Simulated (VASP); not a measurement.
# Ti7Al24 (a cell with a defect) in VASP: a series of runs

The runs below take Ti7Al24 (a cell with a defect) through single point, with LDA, PBE.

Program: VASP 6.6.1. These are calculated values, not measurements. Logs are shortened: lines on timing, memory, paths and dates and some standing lists are left out, and cuts for length are marked.

## (1) The cell of the first run

The cell holds a defect, 31 atoms: a = 7.690 Å, b = 7.690 Å, c = 8.624 Å, α = 90.00°, β = 90.00°, γ = 90.00°.

## (2) Single point, LDA

INCAR reads:

```
SYSTEM = Ti7Al24
ALGO = Normal
EDIFF = 1E-6
ENCUT = 400
GGA = CA
GGA_COMPAT = .FALSE.
ISIF = 2
ISMEAR = 1
LASPH = .TRUE.
LCHARG = .FALSE.
LREAL = Auto
LWAVE = .FALSE.
NBANDS = 99
NELM = 120
PREC = Accurate
SIGMA = 0.1
```

KPOINTS reads:

```
k-points
0
G
  2 2 2
  0 0 0
```

POSCAR reads:

```
Ti7Al24
1.0
    7.6895028900      0.0000000000      0.0000000000
    0.0000000000      7.6895028900      0.0000000000
    0.0000000000      0.0000000000      8.6237151200
Ti Al
7 24
Direct
    0.0221028500     -0.0041721500     -0.0001884600
    0.0158543000      0.4950722100     -0.0001756800
    0.1235089300      0.4140751700      0.4997951300
    0.5066808500     -0.0025500600     -0.0001864100
    0.7647333200      0.1741673100      0.4998085900
    0.5087764400      0.4954844400     -0.0001818500
    0.7545688400      0.8103847200      0.4998115700
    0.0702995200     -0.0027935400      0.4998102400
    0.2642378200      0.2455858300     -0.0001923400
    0.0079608600      0.2444434900      0.2428248000
    0.2609165400     -0.0061420400      0.7682241300
    0.0079531500      0.2444644000      0.7567929100
    0.2609197900     -0.0061450600      0.2313974400
   -0.2056898400      0.4937460500      0.4998437500
    0.2623144200      0.7447193700     -0.0001896000
    0.0098938900      0.7346905700      0.2615029300
    0.2736061300      0.4957638100      0.7666019000
    0.0098878200      0.7346874800      0.7381288500
    0.2736153000      0.4957639000      0.2330155000
    0.4493254400     -0.0012732100      0.4998144000
    0.7612421800      0.2388065900     -0.0001805400
    0.5182824900      0.2414343900      0.2543212400
    0.7679819900     -0.0058370500      0.7673130300
    0.5182888200      0.2414424600      0.7453078200
    0.7679793200     -0.0058361800      0.2323122900
    0.4515311000      0.5774667400      0.4998087000
    0.7680224300      0.7521965100     -0.0001757200
    0.5210390500      0.7569466600      0.2371266900
    0.7548531000      0.4946547600      0.7848930200
    0.5210372500      0.7569434200      0.7625000400
    0.7548566000      0.4946442100      0.2147807900
```

Potentials or basis: VASP PAW LDA potentials, release 64 (Ti_sv, Al).

On the command line:

```console
> cat potpaw_LDA.64/Ti_sv/POTCAR potpaw_LDA.64/Al/POTCAR > POTCAR
> mpirun -np 1 vasp_std > vasp.out
```

OUTCAR:

```text
SYSTEM = Ti7Al24
   EDIFF = 1E-6
   ENCUT = 400
   GGA = CA
   ISIF = 2
   ISMEAR = 1
   LASPH = .TRUE.
   LREAL = Auto
   NELM = 120
   PREC = Accurate

 ion  position               nearest neighbor table
   1  0.022  0.996  1.000-  15 2.67   9 2.67  27 2.71  11 2.71  13 2.71  21 2.74  23 2.80  25 2.80
                            10 2.84  12 2.84  18 3.02  16 3.02
   2  0.016  0.495  1.000-  15 2.70   9 2.71  29 2.73  31 2.73  27 2.75  21 2.78  19 2.82  17 2.82
                            10 2.85  12 2.85  16 2.91  18 2.91
   3  0.124  0.414  0.500-  14 2.60  19 2.65  17 2.65  10 2.72  12 2.72  26 2.82
   4  0.507  0.997  1.000-   9 2.67  21 2.70  15 2.70  13 2.75  11 2.75  27 2.76  28 2.76  30 2.76
                            25 2.84  23 2.84  22 2.89  24 2.89
   5  0.765  0.174  0.500-  14 2.47  25 2.69  23 2.69   8 2.72  20 2.78   7 2.80  22 2.89  24 2.89
                            12 2.95  10 2.95
   6  0.509  0.495  1.000-  29 2.65  31 2.65   9 2.69  15 2.70  19 2.70  17 2.70  21 2.77  27 2.81
                            28 2.87  30 2.87  22 2.94  24 2.94
   7  0.755  0.810  0.500-  14 2.45  25 2.71  23 2.71  20 2.76   5 2.80   8 2.82  16 2.90  18 2.90
                            28 2.92  30 2.92  26 2.94
   8  0.070  0.997  0.500-   5 2.72  11 2.74  13 2.74   7 2.82  20 2.91  16 2.92  18 2.92  10 2.96
                            12 2.96  25 3.28  23 3.28
   9  0.264  0.246  1.000-   4 2.67   1 2.67   6 2.69   2 2.71  11 2.78  13 2.78  17 2.78  19 2.78
                            10 2.88  12 2.88  24 2.94  22 2.94
  10  0.008  0.244  0.243-  25 2.67   3 2.72  13 2.74  31 2.75  19 2.81  21 2.83   1 2.84   2 2.85
                             9 2.88   5 2.95   8 2.96  14 3.36
  11  0.261  0.994  0.768-  30 2.71   1 2.71  20 2.73  12 2.74   8 2.74   4 2.75  24 2.75  15 2.77
                             9 2.78  18 2.79
  12  0.008  0.244  0.757-  23 2.67   3 2.72  11 2.74  29 2.75  17 2.81  21 2.83   1 2.84   2 2.85
[... 29 lines left out ...]
  27  0.768  0.752  1.000-   1 2.71  29 2.71  31 2.71  25 2.74  23 2.74   2 2.75   4 2.76  28 2.79
                            30 2.79   6 2.81  16 2.93  18 2.93
  28  0.521  0.757  0.237-  25 2.63  13 2.71  26 2.71  31 2.71   4 2.76  19 2.77  27 2.79  15 2.86
                             6 2.87   7 2.92  20 2.98
  29  0.755  0.495  0.785-  14 2.48   6 2.65  24 2.69  21 2.70  30 2.71  27 2.71  18 2.72   2 2.73
                            12 2.75
  30  0.521  0.757  0.763-  23 2.63  11 2.71  26 2.71  29 2.71   4 2.76  17 2.77  27 2.79  15 2.86
                             6 2.87   7 2.92  20 2.98
  31  0.755  0.495  0.215-  14 2.48   6 2.65  22 2.69  21 2.70  28 2.71  27 2.71  16 2.72   2 2.73
                            10 2.75

  LATTYP: Found a simple tetragonal cell.
 ALAT       =     7.6895028900
 C/A-ratio  =     1.1214918888

  Lattice vectors:

 A1 = (   7.6895028900,   0.0000000000,   0.0000000000)
 A2 = (   0.0000000000,   7.6895028900,   0.0000000000)
 A3 = (   0.0000000000,   0.0000000000,   8.6237151200)

Analysis of symmetry for initial positions (statically):
=====================================================================
 Subroutine PRICEL returns:
 Original cell was already a primitive cell.

 Routine SETGRP: Setting up the symmetry group for a
 simple tetragonal supercell.

 Subroutine GETGRP returns: Found  1 space group operations
 (whereof  1 operations were pure point group operations)
 out of a pool of 16 trial point group operations.

The static configuration has the point symmetry C_1 .

Analysis of symmetry for dynamics (positions and initial velocities):
=====================================================================
 Subroutine PRICEL returns:
 Original cell was already a primitive cell.

 Routine SETGRP: Setting up the symmetry group for a
 simple tetragonal supercell.

 Subroutine GETGRP returns: Found  1 space group operations
 (whereof  1 operations were pure point group operations)
 out of a pool of 16 trial point group operations.

The dynamic configuration has the point symmetry C_1 .

 Subroutine INISYM returns: Found  1 space group operations
 (whereof  1 operations are pure point group operations),
 and found     1 'primitive' translations

----------------------------------------------------------------------------------------

                                     Primitive cell

  volume of cell :     509.9069

  direct lattice vectors                    reciprocal lattice vectors
     7.689502890  0.000000000  0.000000000     0.130047418  0.000000000  0.000000000
     0.000000000  7.689502890  0.000000000     0.000000000  0.130047418  0.000000000
     0.000000000  0.000000000  8.623715120     0.000000000  0.000000000  0.115959304

  length of vectors
     7.689502890  7.689502890  8.623715120     0.130047418  0.130047418  0.115959304

  position of ions in fractional coordinates (direct lattice)
     0.022102850  0.995827850  0.999811540
[... 72 lines left out ...]

 Generating k-lattice:

  Cartesian coordinates                     Fractional coordinates (reciprocal lattice)
     0.065023709  0.000000000  0.000000000     0.500000000  0.000000000  0.000000000
     0.000000000  0.065023709  0.000000000     0.000000000  0.500000000  0.000000000
     0.000000000  0.000000000  0.057979652     0.000000000  0.000000000  0.500000000

  Length of vectors
     0.065023709  0.065023709  0.057979652

  Shift w.r.t. Gamma in fractional coordinates (k-lattice)
     0.000000000  0.000000000  0.000000000

 Subroutine IBZKPT returns following result:
 ===========================================

 Found      8 irreducible k-points:

 Following reciprocal coordinates:
            Coordinates               Weight
  0.000000  0.000000  0.000000      1.000000
  0.500000  0.000000  0.000000      1.000000
  0.000000  0.500000  0.000000      1.000000
  0.500000  0.500000  0.000000      1.000000
  0.000000  0.000000  0.500000      1.000000
  0.500000  0.000000  0.500000      1.000000
  0.000000  0.500000  0.500000      1.000000
  0.500000  0.500000  0.500000      1.000000
   k-points           NKPTS =      8   k-points in BZ     NKDIM =      8   number of bands    NBANDS=     99
   number of dos      NEDOS =    301   number of ions     NIONS =     31
   total plane-waves  NPLWV = 140000
   dimension x,y,z NGX =    50 NGY =   50 NGZ =   56
   dimension x,y,z NGXF=   100 NGYF=  100 NGZF=  112
   ions per type =               7  24
   NGX,Y,Z   is equivalent  to a cutoff of  10.81, 10.81, 10.80 a.u.
   NGXF,Y,Z  is equivalent  to a cutoff of  21.62, 21.62, 21.59 a.u.
 SYSTEM =  Ti7Al24
   PREC   = accura    normal or accurate (medium, high low for compatibility)
   ISTART =      0    job   : 0-new  1-cont  2-samecut
   ICHARG =      2    charge: 1-file 2-atom 10-const
   ISPIN  =      1    spin polarized calculation?
   LNONCOLLINEAR =      F non collinear calculations
   LSORBIT =      F    spin-orbit coupling
   LASPH  =      T    aspherical Exc in radial PAW
   ENCUT  =  400.0 eV  29.40 Ry    5.42 a.u.  12.54 12.54 14.06*2*pi/ulx,y,z
   NELM   =    120;   NELMIN=  2; NELMDL= -5     # of ELM steps
   EDIFF  = 0.1E-05   stopping-criterion for ELM
   LREAL  =      T    real-space projection
   EDIFFG = 0.1E-04   stopping-criterion for IOM
   NSW    =      0    number of steps for IOM
[... 5 lines left out ...]
   TEBEG  =    0.0;   TEEND  =   0.0 temperature during run
   PSTRESS=    0.0 pullay stress
   NELECT =     156.0000    total number of electrons
   NUPDOWN=      -1.0000    fix difference up-down
   EMIN   =  10.00;   EMAX   =-10.00  energy-range for DOS
   EFERMI =   0.00;   METHOD = LEGACY
   ISMEAR =     1;   SIGMA  =   0.10  broadening in eV -4-tet -1-fermi 0-gaus
   EFERMI_NEDOS =   21; number of points for ismear=-14 and -15
   IALGO  =     38    algorithm
   IMIX   =      4    mixing-type and parameters
     AMIX     =   0.40;   BMIX     =  1.00
     AMIX_MAG =   1.60;   BMIX_MAG =  1.00
  volume/ion in A,a.u.               =      16.45       111.00
  Fermi-wavevector in a.u.,A,eV,Ry     =   1.103111  2.084578 16.556315  1.216855
  Thomas-Fermi vector in A             =   2.239565
   LORBIT       =      0    0 simple, 1 ext, 2 COOP (PROOUT), +10 PAW based schemes
   GGA     = CA    functional components
   LHFCALC =     F    Hartree Fock is set to
   AEXX    =    0.0000 exact exchange contribution
   IVDW    =     0    specifies the selected vdW correction
   LEPSILON=     F    determine dielectric tensor
   LRPA    =     F    only Hartree local field effects (RPA)
 non-spin polarized calculation
 Methfessel and Paxton  Order N= 1 SIGMA  =   0.10
  energy-cutoff  :      400.00
  volume of cell :      509.91
 maximum number of plane-waves:      9288
   NGX = 25   NGY = 25   NGZ = 29

 number of electron     155.9999997 magnetization

 Free energy of the ion-electron system (eV)
  ---------------------------------------------------
  ext. energy  EPLUGINS =         0.00000000
  ---------------------------------------------------
  free energy    TOTEN  =      -165.55082861 eV

  energy without entropy =     -165.53793977  energy(sigma->0) =     -165.54653233

 E-fermi :   7.7062     XC(G=0): -10.6846

 val. band max:        7.7014045373   @ k =   0.0000   0.0000   0.0000
 cond. band min:       7.7072250153   @ k =   0.5000   0.5000   0.5000
 fundamental gap:      0.0058204780
 Fermi energy:         7.7061918680

 k-point     1 :       0.0000    0.0000    0.0000
  band No.  band energies     occupation
      1     -48.6977      2.00000
      2     -48.1739      2.00000
      3     -48.1255      2.00000
      4     -48.0808      2.00000
      5     -48.0266      2.00000
      6     -47.9268      2.00000
[... 733 lines left out ...]
     89       8.9975     -0.00000
     90       9.0363     -0.00000
 [bands above 90 left out]

------------------------ aborting loop because EDIFF is reached ----------------------------------------

  FORCE on cell =-STRESS in cart. coord.  units (eV):
  Direction    XX          YY          ZZ          XY          YZ          ZX
  --------------------------------------------------------------------------------------
  -------------------------------------------------------------------------------------
  Total       -7.2580572     -3.6762711     -2.1053849     -2.1751488      0.0017236     -0.0031066
  in kB      -22.8055230    -11.5512022     -6.6153247     -6.8345294      0.0054156     -0.0097611
  external PRESSURE =     -13.6573500 kB  Pullay stress =       0.0000000 kB

 VOLUME and BASIS-vectors are now :
 -----------------------------------------------------------------------------
  energy-cutoff  :      400.00
  volume of cell :      509.91
      direct lattice vectors                 reciprocal lattice vectors
     7.689502890  0.000000000  0.000000000     0.130047418  0.000000000  0.000000000
     0.000000000  7.689502890  0.000000000     0.000000000  0.130047418  0.000000000
     0.000000000  0.000000000  8.623715120     0.000000000  0.000000000  0.115959304

 POSITION                                       TOTAL-FORCE (eV/Angst)
 -----------------------------------------------------------------------------------
      0.16996      7.65742      8.62209         0.029457      0.028383      0.000673
      0.12191      3.80686      8.62220        -0.008465     -0.015201     -0.000335
      0.94972      3.18403      4.31009        -0.068724      0.023062      0.000051
      3.89612      7.66989      8.62211        -0.026010     -0.025590     -0.000156
      5.88042      1.33926      4.31021         0.035309     -0.126833     -0.000183
      3.91224      3.81003      8.62215        -0.008848      0.018996     -0.000199
[... 23 lines left out ...]
      4.00652      5.82052      6.57558         0.046819      0.018493      0.076796
      5.80447      3.80357      1.85221        -0.001155     -0.001452     -0.104473
 -----------------------------------------------------------------------------------
    total drift:                                0.002093     -0.004980     -0.000452

  FREE ENERGIE OF THE ION-ELECTRON SYSTEM (eV)
  ---------------------------------------------------
  free  energy   TOTEN  =      -165.5508286141 eV

  energy  without entropy=     -165.5379397662  energy(sigma->0) =     -165.54653233
```

Run time: 14 min. Hardware: 1 thread of Oxide Virtual Turin-like, shared host; peak memory 0.34 GiB.

What came out:

```yaml
Free_energy: -165.5508 eV
Pressure: -1.4 GPa
Largest_force: 0.132 eV/Å
Band_gap_on_the_k_mesh: zero (bands 78 and 79 overlap by 0.40 eV)
```

Forces on the atoms (eV/Å):
```
Ti   0.029  0.028  0.001
Ti  -0.008 -0.015  0.000
Ti  -0.069  0.023  0.000
Ti  -0.026 -0.026  0.000
Ti   0.035 -0.127  0.000
Ti  -0.009  0.019  0.000
Ti   0.007  0.090  0.001
Al  -0.107  0.044  0.000
Al   0.000 -0.008  0.000
Al  -0.012  0.012 -0.008
Al   0.004  0.000  0.115
Al  -0.012  0.012  0.007
Al   0.004  0.000 -0.116
Al   0.008 -0.007  0.000
Al   0.007  0.004  0.000
Al  -0.049 -0.002 -0.058
Al  -0.017 -0.023  0.033
Al  -0.049 -0.002  0.059
Al  -0.017 -0.022 -0.033
Al   0.116  0.005  0.000
Al   0.000 -0.007  0.000
Al   0.051 -0.028 -0.079
Al  -0.011 -0.001 -0.028
Al   0.052 -0.028  0.079
Al  -0.011 -0.001  0.027
Al  -0.006  0.014  0.000
Al  -0.002  0.009  0.000
Al   0.047  0.018 -0.077
Al  -0.001 -0.001  0.104
Al   0.047  0.018  0.077
Al  -0.001 -0.001 -0.104
```

Caveat: the k points lie up to 0.41 Å⁻¹ apart.

## (3) Single point, PBE

INCAR reads:

```
SYSTEM = Ti7Al24
PREC     = Accurate       ! precision mode
ENCUT    = 400            ! plane-wave cutoff, eV
EDIFF    = 1E-6           ! SCF threshold, eV
ISMEAR   = 1              ! smearing method
SIGMA    = 0.1            ! smearing width, eV
LREAL    = Auto         
LASPH    = .True.         ! aspherical terms in the spheres
NELM     = 120            ! most SCF steps
ALGO     = Normal         ! electronic algorithm
ISIF     = 2              ! what is computed and relaxed
LWAVE    = .False.        ! write WAVECAR
LCHARG   = .False.        ! write CHGCAR
GGA      = PE             ! functional
NBANDS   = 99             ! bands
GGA_COMPAT= .False.
```

KPOINTS reads:

```
Automatic mesh
0
Gamma
  2 2 2
  0 0 0
```

POSCAR reads:

```
Ti7Al24
1.0
    7.6895028900      0.0000000000      0.0000000000
    0.0000000000      7.6895028900      0.0000000000
    0.0000000000      0.0000000000      8.6237151200
Ti Al
7 24
Direct
    0.0344508616      0.0085853404     -0.0001853030
    0.0323897401      0.5048867340     -0.0001991021
    0.0425933906      0.4912937877      0.4998425783
    0.5242392204      0.0061217221     -0.0001824040
    0.7620625265      0.2438781839      0.4998140523
    0.5250154734      0.5094333218     -0.0001883179
    0.7854213837      0.7716561246      0.4998155598
    0.0533524736      0.0056408068      0.4998178790
    0.2798649055      0.2582440020     -0.0001803167
    0.0222024756      0.2550952939      0.2498500901
    0.2806142388      0.0080879090      0.7614655527
    0.0221985741      0.2550858005      0.7497839284
    0.2806108575      0.0080873889      0.2381685818
   -0.4500583522      0.5360607908      0.4998035000
    0.2763945902      0.7570491985     -0.0001825199
    0.0274850017      0.7552774325      0.2536598171
    0.2828852568      0.5073685589      0.7548304773
    0.0274840914      0.7552834147      0.7459704907
    0.2828692610      0.5073686890      0.2448038891
    0.4982981416     -0.0213293372      0.4998145161
    0.7795999411      0.2551441918     -0.0001830997
    0.5390915459      0.2553244375      0.2407224695
    0.7793531111      0.0058319765      0.7532370805
    0.5390920661      0.2553168947      0.7589112011
    0.7793580529      0.0058335370      0.2463946188
    0.3287852331      0.2848453315      0.4998206620
    0.7817002069      0.7587504789     -0.0001848391
    0.5343263484      0.7597565257      0.2432187254
    0.7802493979      0.5077659838      0.7506007457
    0.5343251779      0.7597571759      0.7564079877
    0.7802592815      0.5077675444      0.2490244599
```

Potentials or basis: VASP PAW PBE potentials, release 64 (Ti_sv, Al).

On the command line:

```console
> cat potpaw_PBE.64/Ti_sv/POTCAR potpaw_PBE.64/Al/POTCAR > POTCAR
> mpirun -np 1 vasp_std > vasp.out
```

Wall time 11 min (1 thread of Oxide Virtual Turin-like, shared host); peak memory 0.42 GiB.

Results (log left out):

```yaml
Free_energy: -152.6485 eV
Pressure: 0.2 GPa
Largest_force: 0.718 eV/Å
Band_gap_on_the_k_mesh: zero (bands 78 and 79 overlap by 0.22 eV)
```

Forces on the atoms (eV/Å):
```
Ti   0.016 -0.001  0.001
Ti   0.023  0.001  0.000
Ti   0.107  0.478 -0.001
Ti   0.032 -0.005  0.000
Ti   0.010  0.124  0.000
Ti   0.031 -0.003  0.001
Ti   0.045 -0.042  0.000
Al  -0.034  0.013  0.000
Al   0.018 -0.003  0.000
Al   0.039 -0.016  0.018
Al   0.042 -0.016 -0.028
Al   0.039 -0.016 -0.017
Al   0.042 -0.017  0.028
Al  -0.518  0.076  0.000
Al   0.022 -0.002  0.000
Al   0.023  0.034 -0.014
Al  -0.007  0.020 -0.023
Al   0.023  0.034  0.014
Al  -0.007  0.021  0.023
Al   0.088  0.018  0.000
Al   0.036  0.004  0.000
Al   0.018  0.019 -0.039
Al   0.003  0.013 -0.025
Al   0.018  0.019  0.038
Al   0.003  0.013  0.025
Al  -0.311 -0.647  0.000
Al   0.018 -0.016  0.000
Al   0.025 -0.037  0.023
Al   0.066 -0.015 -0.080
Al   0.025 -0.037 -0.024
Al   0.065 -0.015  0.080
```

Stress tensor (GPa, compression positive):
```
 1.97  0.62  0.00
 0.62  1.62  0.00
 0.00  0.00 -3.11
```

Levels at points of the mesh, in eV from the Fermi level:
| k point | band 76 | band 77 | band 78 | band 79 | band 80 | band 81 |
| --- | --- | --- | --- | --- | --- | --- |
| (0.00, 0.00, 0.00) | -0.43 | -0.09 | -0.08 | 0.24 | 0.33 | 0.46 |
| (0.50, 0.00, 0.00) | -0.42 | -0.42 | -0.25 | -0.09 | -0.03 | 0.13 |
| (0.00, 0.50, 0.00) | -0.66 | -0.46 | -0.44 | 0.01 | 0.05 | 0.19 |
| (0.50, 0.50, 0.00) | -0.31 | -0.17 | 0.13 | 0.27 | 0.30 | 0.41 |
| (0.00, 0.00, 0.50) | -0.12 | -0.09 | 0.05 | 0.18 | 0.34 | 0.62 |
| (0.50, 0.00, 0.50) | -0.38 | -0.21 | -0.08 | 0.09 | 0.21 | 0.30 |
| (0.00, 0.50, 0.50) | -0.40 | -0.23 | -0.06 | 0.16 | 0.20 | 0.37 |
| (0.50, 0.50, 0.50) | -0.47 | -0.33 | -0.01 | 0.05 | 0.07 | 0.23 |

Caveat: the k points lie up to 0.41 Å⁻¹ apart.

[end of part 1 of 2]

The gap in the log of VASP goes by the Fermi energy; the results here count the filled bands.